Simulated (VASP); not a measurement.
**MgO2: single point with PBEsol**

The system is MgO2.

```
Mg O
1.0
    -1.60476   -2.77953    0.00000
     1.60476   -2.77953    0.00000
     0.00000   -5.09599   10.48194
Mg O
3 6
Cartesian
  0.0000 0.0000 8.7346
  0.0000 -1.8530 1.7466
  0.0000 -3.7060 5.2406
  0.0000 -5.5591 2.7472
  0.0000 -1.8530 6.2411
  0.0000 -3.7060 9.7351
  0.0000 -5.5591 4.2401
  0.0000 -1.8530 7.7341
  0.0000 -3.7060 0.7461
```

This cell differs from its parent crystal: the part above a cut slid along it.

| Quantity | Value |
| --- | --- |
| Program | VASP 6.6.1 |
| Task | single point |
| Functional | PBEsol |
| Potentials or basis | VASP PAW PBE potentials, release 64 (Mg, O) |
| Cutoff | 600 eV |
| k mesh | 10 × 10 × 3 |
| Occupations | gaussian, width 0.05 eV |
| Spin | no spin polarisation |

* Pressure: -6.3 GPa
* Largest force: 1.434 eV/Å
* Band gap on the k mesh: 2.03 eV

Forces in eV/Å, atoms in the order of the input:
```
Mg   0.000 -0.106  0.178
Mg   0.000  0.106 -0.178
Mg   0.000  0.000  0.000
O    0.000 -0.046  0.161
O    0.000  0.040  0.149
O    0.000  0.965  1.060
O    0.000 -0.040 -0.149
O    0.000  0.046 -0.161
O    0.000 -0.965 -1.060
```

Stress tensor (GPa, compression positive):
```
-5.46  0.00  0.00
 0.00 -3.76 -2.89
 0.00 -2.89 -9.83
```

Levels at points of the mesh, in eV from the valence-band top:
```
           k point  band 17  band 18  band 19  band 20  band 21  band 22  band 23  band 24  band 25  band 26
(0.00, 0.00, 0.00)    -0.81    -0.34    -0.19    -0.14    -0.12     2.27     2.73     4.57     4.62     5.30
(0.50, 0.00, 0.00)    -2.04    -1.28    -1.15    -0.46    -0.33     3.07     3.79     4.04     8.05     8.38
(0.50, 0.50, 0.00)    -1.50    -1.20    -0.91    -0.89    -0.10     2.69     3.99     4.07     7.76     8.48
```

Wall time 6.8 min on 1 thread of Oxide Virtual Turin-like Processor, with other jobs on the host, peak memory 0.37 GiB.

Caveat: the cell differs from its parent crystal (the part above a cut slid along it); the stress differs along the axes, from -10 to -4 GPa; the PAW data sets were made with another functional, which shifts forces and pressure a little. A k mesh can miss the band edges.
